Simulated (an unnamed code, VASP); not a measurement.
Two plane-wave programs on ZnS

File POSCAR:

```
ZnS
1.0
   -0.0267825907      2.6782590749      2.6782590749
    2.6514764842      0.0000000000      2.6514764842
    2.6782590749      2.6782590749     -0.0267825907
Zn S
1 1
Direct
    0.0000000000      0.0000000000      0.0000000000
    0.7500000000      0.7500000000      0.7500000000
```

The input INCAR.step1:

```
SYSTEM = ZnS
ALGO = Normal ; EDIFF = 1E-5
ENCUT = 550 ; GGA = PE
GGA_COMPAT = .False. ; ISMEAR = 0
LASPH = .True. ; LCHARG = .False.
LREAL = .False. ; LWAVE = .True.
NBANDS = 16 ; NELM = 120
PREC = Accurate ; SIGMA = 0.05
```

Contents of INCAR.step2:

```
SYSTEM = ZnS
ALGO = Normal ; EDIFF = 1E-6
ENCUT = 550 ; GGA_COMPAT = .False.
ISIF = 2 ; ISMEAR = 0
ISTART = 1 ; LASPH = .True.
LCHARG = .True. ; LELF = .True.
LMIXTAU = .True. ; LREAL = .False.
LVHAR = .True. ; LWAVE = .False.
METAGGA = R2SCAN ; NBANDS = 16
NELM = 120 ; PREC = Accurate
SIGMA = 0.05
```

Contents of KPOINTS:

```
k-points
0
Gamma
  10 10 10
  0 0 0
```

Input for the unnamed code:

```yaml
crystal:
  lattice:
    - [-0.0267825907, 2.6782590749, 2.6782590749]
    - [2.6514764842, 0.0, 2.6514764842]
    - [2.6782590749, 2.6782590749, -0.0267825907]
  atoms:
    - { symbol: Zn, position: [0.0, 0.0, 0.0] }
    - { symbol: S, position: [0.75, 0.75, 0.75] }
kpoints:
  mp_grid: { grid: [10, 10, 10] }
hamiltonian:
  xc: r2scan
scf:
  occupations: { method: gaussian, width: 0.05 }
  n_extra_bands: 16
output:
  forces: true
  eigenvalues: true
  stress: true
accuracy: medium
```

Alike in both runs: task single point; functional r2SCAN; k mesh 10 × 10 × 10; occupations gaussian, width 0.05 eV; no spin polarisation.

|  | VASP | unnamed code |
| --- | --- | --- |
| version | VASP 6.6.1 | unnamed code |
| potentials or method | VASP PAW PBE potentials, release 64 (Zn, S) | scalar-relativistic, plane waves, PAW |
| plane-wave cutoff (eV) | 550 | 500 |
| valence electrons in the cell | 18 | 18 |

```tsv
	VASP	unnamed code	unnamed code less VASP
gap on the k mesh at the Fermi level (eV)	2.75	2.74	-0.012
pressure (GPa)	1.5	1.5	+0.02
traceless stress, the component that is largest in VASP (GPa)	1.54	1.55	+0.010
rms of the force components (eV/Å)	0.077	0.074	-0.0031
```

VASP's potentials were made for PBE, not for r2SCAN. Atom by atom the forces differ by 0.003 eV/Å (rms over components).

Cost of the runs:

- unnamed code: 26 s of wall time on 1 thread of an Arm Neoverse V2, started by `dft run input.yaml --threads 1 --pin off --max-ram 2560MiB --backend cpu --events-out ev --progress --plain --runs-dir out`.

Each time is that of a single run on a host shared with other jobs, which can slow it. A time includes anything else that the run computed. The unnamed code was a development build.
